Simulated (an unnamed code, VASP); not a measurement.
Two plane-wave programs on MgS

```
Mg S
1.0
     0.00000    2.82589    2.82589
     2.82589    0.00000    2.82589
     2.82589    2.82589    0.00000
Mg S
1 1
Direct
  0.00000 0.00000 0.00000
  0.25000 0.25000 0.25000
```

Alike in both runs: task single point; functional HSE06; k mesh 6 × 6 × 6; no spin polarisation.

|  | VASP | unnamed code |
| --- | --- | --- |
| version | VASP 6.6.1 | unnamed code |
| potentials or method | VASP PAW PBE potentials, release 64 (Mg, S) | scalar-relativistic, plane waves, PAW |
| plane-wave cutoff (eV) | 520 | 420 |
| occupations | gaussian, width 0.01 eV | fixed |
| valence electrons in the cell | 8 | 16 |

```csv
,VASP,unnamed code,unnamed code less VASP
gap on the k mesh at the Fermi level (eV),4.54,4.56,+0.017
least direct gap on the mesh (eV),4.54,4.56,+0.017
pressure (GPa),0.2,0.4,+0.17
```

VASP's potentials hold 8 valence electrons a cell and the unnamed code's 16, so a difference there can come from the potentials and not from the codes. The unnamed code's warnings: stress exchange threshold loose, stress scf threshold loose.

Time and hardware:

- unnamed code: 49 s of wall time on 4 threads of an AMD EPYC (Zen 3), started by `dft run input.yaml --threads 4 --pin off --max-ram 10240MiB --backend cpu --events-out ev --progress --plain --runs-dir out`.

Each time is that of a single run on a shared host, so it is rough. A run may also have computed things that aren't shown. The unnamed code was a development build.
